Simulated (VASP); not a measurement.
SrO, 4 atoms in the cell. The structure is tetragonal, space group I4/mmm (No. 139). The conventional cell has a = 3.698 Å, b = 3.698 Å, c = 5.168 Å, α = 90.00°, β = 90.00°, γ = 90.00°. Sr (site symmetry 4/mmm) has 6 O at 2.58 to 2.61 Å within 3.4 Å. Within 3.4 Å of O (site symmetry 4/mmm) lie 6 Sr at 2.58 to 2.61 Å. 

| Property | Result |
| --- | --- |
| Program | VASP 6.6.1 |
| Task | single point |
| Functional | PBE |
| Potentials or basis | VASP PAW PBE potentials, release 64 (Sr_sv, O) |
| Cutoff | 600 eV |
| k mesh | 6 × 6 × 6 |
| Occupations | gaussian, width 0.02 eV |
| Spin | no spin polarisation |
| Dipole correction | no |
| Further INCAR settings | ALGO = Normal; EDIFF = 1e-06; NBANDS = 24 |

Potentials or basis: VASP PAW PBE potentials, release 64 (Sr_sv, O).

The run is started by

```sh
$ cat potpaw_PBE.64/Sr_sv/POTCAR potpaw_PBE.64/O/POTCAR > POTCAR
$ mpirun -np 1 vasp_std > vasp.out
```

Hardware: 1 thread of Intel Xeon 8481C (shared host).

Question: Estimate the wall time of this run.

Answer: Run time: 98 s on 1 thread of Intel Xeon 8481C, on a shared host, peak memory 0.23 GiB. Counts: scf iterations 13, k points 40.
